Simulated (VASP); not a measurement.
Si, 2 atoms in the cell. Symmetry: Fd-3m, No. 227, cubic system. The conventional cell has a = 5.470 Å, b = 5.470 Å, c = 5.470 Å, α = 90.00°, β = 90.00°, γ = 90.00°. Within 3.1 Å of Si (site symmetry -43m) lie 4 Si at 2.37 Å. 

- Program: VASP 6.6.1
- Task: vibrations by perturbation theory
- Functional: PBE
- Potentials or basis: VASP PAW PBE potentials, release 64 (Si)
- Cutoff: 500 eV
- k mesh: 8 × 8 × 8
- Occupations: gaussian, width 0.01 eV
- Spin: no spin polarisation
- Dipole correction: no
- Further INCAR settings: ALGO = Normal; EDIFF = 1e-08; NBANDS = 11; IBRION = 8; NSW = 1

Potentials or basis: VASP PAW PBE potentials, release 64 (Si).

The run is started by

```console
$ cat potpaw_PBE.64/Si/POTCAR > POTCAR
$ mpirun -np 1 vasp_std > vasp.out
```

Hardware: 1 thread of Intel(R) Xeon(R) Processor (Emerald Rapids) (shared host).

How long does it take, and how much memory?

Run time: 3 min on 1 thread of Intel(R) Xeon(R) Processor (Emerald Rapids) (shared host), peak memory 0.23 GiB. Counts: scf iterations 119, k points 29.
